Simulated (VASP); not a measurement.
Input of a VASP 6.6.1 run:

The input POSCAR:

```
BN
1.0
    0.0000000000      0.0000000000      4.2032910000
    2.5409970000      0.0000000000      0.0000000000
    0.0000000000     29.1374970000      0.0000000000
B N
16 16
Direct
    0.9942030000      0.9981700000      0.2447250000
    0.9987720000      0.4981640000      0.3233830000
    0.0003450000      0.9981540000      0.3991960000
    0.0006890000      0.4981850000      0.4747250000
    0.0008700000      0.9981690000      0.5502350000
    0.0016470000      0.4981800000      0.6256620000
    0.0054510000      0.9981670000      0.7004400000
    0.0301690000      0.4981660000      0.7689150000
    0.5301730000      0.4981890000      0.2308180000
    0.5054560000      0.9981430000      0.2992900000
    0.5016700000      0.4981500000      0.3740670000
    0.5008830000      0.9981840000      0.4494950000
    0.5006750000      0.4981610000      0.5250050000
    0.5003120000      0.9981850000      0.6005320000
    0.4987630000      0.4981990000      0.6763460000
    0.4942090000      0.9981490000      0.7550040000
    0.3684800000      0.9981880000      0.2451940000
    0.3748400000      0.4981310000      0.3232190000
    0.3751980000      0.9981460000      0.3990270000
    0.3752150000      0.4981880000      0.4746190000
    0.3752360000      0.9981690000      0.5501280000
    0.3752760000      0.4981850000      0.6255440000
    0.3750810000      0.9982110000      0.7008360000
    0.3582540000      0.4981560000      0.7746940000
    0.8582430000      0.4981760000      0.2250360000
    0.8750880000      0.9981800000      0.2988930000
    0.8753090000      0.4981620000      0.3741840000
    0.8752510000      0.9981870000      0.4496020000
    0.8752060000      0.4981610000      0.5251110000
    0.8751590000      0.9981800000      0.6007040000
    0.8748220000      0.4981830000      0.6765090000
    0.8684810000      0.9981370000      0.7545370000
```

Contents of INCAR.step1:

```
ALGO = Normal
EDIFF = 1E-5
ENCUT = 520
GGA = PE
ISIF = 2
ISMEAR = -1
LASPH = True
LCHARG = False
LREAL = Auto
LUSENCCL = False
LWAVE = True
NBANDS = 86
NELM = 60
PREC = Accurate
SIGMA = 0.05
```

Contents of INCAR.step2:

```
ALGO = Normal
EDIFF = 1E-6
ENCUT = 520
GGA = PE
HFSCREEN = 0.2079
ISIF = 2
ISMEAR = -1
ISTART = 1
LASPH = True
LCHARG = False
LHFCALC = True
LREAL = Auto
LUSENCCL = False
LWAVE = False
NBANDS = 86
NELM = 60
PREC = Accurate
PRECFOCK = Fast
SIGMA = 0.05
```

The input KPOINTS:

```
k-points
0
Gamma
  3 4 1
```

Potentials or basis: VASP PAW PBE potentials, release 64 (B, N).

Run with:

```console
$ cat potpaw_PBE.64/B/POTCAR potpaw_PBE.64/N/POTCAR > POTCAR
$ cp INCAR.step1 INCAR
$ mpirun -np 1 vasp_std > vasp.out
$ cp INCAR.step2 INCAR
$ mpirun -np 1 vasp_std > vasp.out
```

Question: What does it give for the largest force?

Answer: 0.170 eV/Å.

Question: Estimate the band gap on the k mesh.

Answer: 5.35 eV (least direct gap 6.39 eV).

Forces on the atoms (eV/Å):
```
B    0.002 -0.034 -0.124
B    0.001 -0.036 -0.057
B    0.000 -0.029 -0.035
B   -0.001 -0.020 -0.034
B    0.000 -0.012 -0.034
B    0.000 -0.014 -0.033
B    0.001 -0.068 -0.035
B   -0.002 -0.088  0.146
B   -0.001  0.086  0.145
B    0.000  0.066 -0.034
B    0.000  0.014 -0.032
B   -0.001  0.013 -0.033
B    0.000  0.020 -0.032
B    0.000  0.029 -0.034
B    0.000  0.035 -0.059
B    0.001  0.037 -0.124
N    0.000 -0.035  0.109
N    0.001 -0.036  0.056
N    0.000 -0.008  0.038
N    0.000 -0.015  0.034
N    0.000 -0.025  0.033
N    0.000 -0.031  0.034
N   -0.001 -0.067  0.037
N    0.000 -0.063 -0.139
N    0.000  0.062 -0.137
N   -0.002  0.067  0.037
N    0.000  0.032  0.033
N    0.000  0.024  0.034
N    0.000  0.014  0.035
N    0.000  0.006  0.040
N    0.000  0.040  0.057
N    0.003  0.035  0.109
```

Caveat: the k points lie up to 0.62 Å⁻¹ apart; there is no dipole correction, which matters where the two faces differ; the PAW data sets were made with another functional, which shifts forces and pressure a little.

The HSE06 single point behind this (32 atoms in its input) took 49 min of wall time on one NVIDIA H100 GPU, with one MPI rank of AMD EPYC 7R13 (Zen 3). The host and GPU were shared, so the time is rough.
